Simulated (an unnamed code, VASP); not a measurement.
Two plane-wave programs on Ge

```
CELL_PARAMETERS angstrom
-2.60837 2.60837 1.41580
2.60837 -2.60837 1.41580
2.60837 2.60837 -1.41580
ATOMIC_POSITIONS crystal
Ge 0.50000 0.50000 0.00000
Ge 0.25000 0.75000 0.50000
```

Alike in both runs: task single point; functional PBE0; k mesh 6 × 6 × 6; occupations fermi-dirac, width 0.05 eV; no spin polarisation.

```csv
,VASP,unnamed code
version,VASP 6.6.1,unnamed code
potentials or method,"VASP PAW PBE potentials, release 64 (Ge_d)",unnamed-code PAW
plane-wave cutoff (eV),520,420
valence electrons in the cell,28,28
```

The unnamed code gave:

| Item | Value |
| --- | --- |
| gap on the k mesh at the Fermi level (eV) | none |
| pressure (GPa) | -3.2 |
| traceless stress, the component that is largest in VASP (GPa) | -0.30 |

**Question.** What did VASP give for the same quantities?

**Answer.** gap on the k mesh at the Fermi level (eV): none; pressure (GPa): -3.2; traceless stress, the component that is largest in VASP (GPa): -0.24.

A gap of «none» marks a metal or a gap that the smearing closes. The functional is the same, so the differences come from potentials, cutoffs and numerics.

The k mesh is coarse, so the values compare programs but aren't converged.

How long it took:

|  | VASP | unnamed code |
| --- | --- | --- |
| wall time | not given | 22 s |
| run on | 4 cores (one MPI rank each) | 2 threads |
| processor | Intel Xeon Platinum 8488C (Sapphire Rapids) | AMD EPYC 7R13 (Zen 3) |
| GPUs | none | 1 NVIDIA H100 GPU |
| launch command | `mpirun -np 4 vasp_std > vasp.out` | not recorded |

Each run was timed once on a host shared with other jobs, which can slow it. A run may also have computed things that aren't shown. The unnamed code was a development build.
